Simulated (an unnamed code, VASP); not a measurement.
## Al24H3NO36 in VASP and in the unnamed code

```
Al O N H
1.0
     9.51800    0.00000    0.00000
    -4.75900    8.24283    0.00000
     0.00000    0.00000   21.50635
Al O N H
24 36 1 3
Direct
  0.00000 0.00000 0.21692
  0.33598 0.16647 0.30209
  0.99646 0.99828 0.35395
  0.33333 0.16667 0.11625
  0.16667 0.33333 0.19418
  0.16714 0.33646 0.31648
  0.00000 0.50000 0.21692
  0.33426 0.66505 0.30551
  0.99834 0.50028 0.36091
  0.33333 0.66667 0.11625
  0.16667 0.83333 0.19418
  0.16611 0.83332 0.31797
  0.50000 0.00000 0.21692
  0.83252 0.16742 0.30596
  0.50057 0.00048 0.36100
  0.83333 0.16667 0.11625
  0.66667 0.33333 0.19418
  0.66406 0.33514 0.31735
  0.50000 0.50000 0.21692
  0.82794 0.66413 0.30524
  0.51122 0.51246 0.38698
  0.83333 0.66667 0.11625
  0.66667 0.83333 0.19418
  0.66319 0.82917 0.31726
  0.15312 0.00000 0.15521
  0.00000 0.15312 0.15521
  0.34688 0.34688 0.15521
  0.49271 0.17490 0.35855
  0.33080 0.32647 0.36023
  0.18115 0.00972 0.35791
  0.00995 0.33482 0.25847
  0.16541 0.17617 0.25890
  0.32045 0.48580 0.25761
  0.15312 0.50000 0.15521
  0.00000 0.65312 0.15521
  0.34688 0.84688 0.15521
  0.49306 0.67043 0.35714
  0.32472 0.82014 0.35896
  0.17906 0.50491 0.35933
  0.01044 0.83681 0.25951
  0.16426 0.67612 0.25867
  0.32293 0.98752 0.25779
  0.65312 0.00000 0.15521
  0.50000 0.15312 0.15521
  0.84688 0.34688 0.15521
  0.99811 0.17764 0.35891
  0.82236 0.31988 0.35910
  0.68021 0.00389 0.35895
  0.51061 0.33240 0.25661
  0.66417 0.17530 0.25874
  0.82344 0.48873 0.25821
  0.65312 0.50000 0.15521
  0.50000 0.65312 0.15521
  0.84688 0.84688 0.15521
  0.99357 0.67593 0.35908
  0.82150 0.81738 0.35926
  0.67496 0.50482 0.35701
  0.51122 0.83549 0.25822
  0.66673 0.67972 0.25610
  0.82740 0.99082 0.25987
  0.49521 0.49176 0.47348
  0.35738 0.30474 0.42902
  0.43438 0.53643 0.49597
  0.59037 0.51902 0.49564
```

Alike in both runs: task single point; functional PBE; dispersion D3(BJ); k mesh 1 × 1 × 1; occupations gaussian, width 0.03 eV; no spin polarisation.

|  | VASP | unnamed code |
| --- | --- | --- |
| version | VASP 6.6.1 | unnamed code |
| potentials or method | VASP PAW PBE potentials, release 64 (Al, O, N, H) | scalar-relativistic, plane waves, PAW |
| plane-wave cutoff (eV) | 520 | 420 |
| valence electrons in the cell | 296 | 296 |

VASP gave:

```
rms of the force components (eV/Å) : 1.294
```

Which values does the unnamed code return?

rms of the force components (eV/Å): 1.297.

Run times:

|  | VASP | unnamed code |
| --- | --- | --- |
| wall time | not given | 1.6 s |
| run on | 1 core | 4 threads |
| processor | virtual AMD Turin | AMD EPYC 7R13 (Zen 3) |
| GPUs | none | 1 NVIDIA H100 GPU |
| launch command | `mpirun -np 1 vasp_gam > vasp.out` | not recorded |

Each run was timed once on a shared host, so it is rough. A run may also have computed things that aren't shown. The unnamed code was a development build.
